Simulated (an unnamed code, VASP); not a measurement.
**Two plane-wave programs on ZnCu2SnSe4**

```
Zn Cu Sn Se
1.0
    -2.84973    2.84973    5.69168
     2.84973   -2.84973    5.69168
     2.84973    2.84973   -5.69168
Zn Cu Sn Se
1 2 1 4
Cartesian
  0.0000 2.8497 2.8458
  2.8497 0.0000 2.8458
  0.0000 0.0000 0.0000
  0.0000 0.0000 5.6917
  1.5203 1.4767 4.2126
  1.3295 1.3731 -1.4791
  -1.4767 1.5203 7.1708
  4.3264 1.3295 1.4791
```

Alike in both runs: task single point; functional PBE; k mesh 6 × 6 × 6; occupations fermi-dirac, width 0.02 eV; no spin polarisation.

|  | VASP | unnamed code |
| --- | --- | --- |
| version | VASP 6.6.1 | unnamed code |
| potentials or method | VASP PAW PBE potentials, release 64 (Zn, Cu, Sn_d, Se) | plane waves, PAW |
| plane-wave cutoff (eV) | 520 | 420 |
| valence electrons in the cell | 72 | 128 |

VASP gave:

- pressure (GPa): 2.4
- rms of the force components (eV/Å): 0.060

**Question.** Which values does the unnamed code return?

**Answer.** Pressure (GPa): 2.2; rms of the force components (eV/Å): 0.067.

Atom by atom the forces differ by 0.007 eV/Å (rms over components). With one functional, cell and mesh, what is left measures potentials, basis and numerics. VASP's potentials hold 72 valence electrons a cell and the unnamed code's 128, so a difference there can come from the potentials and not from the codes.

How long it took:

|  | VASP | unnamed code |
| --- | --- | --- |
| wall time | not given | 11 s |
| run on | 1 core | 8 threads |
| processor | Intel Xeon 6975P-C (Granite Rapids) | Intel Xeon Platinum 8375C (Ice Lake) |
| launch command | `mpirun -np 1 vasp_std > vasp.out` | `dft run input.yaml --threads 8 --pin off --max-ram 20275MiB --backend cpu --events-out ev --progress --plain --runs-dir out` |

Each run was timed once on a host shared with other jobs, which can slow it. A run may also have computed things that aren't shown. The unnamed code was a development build.
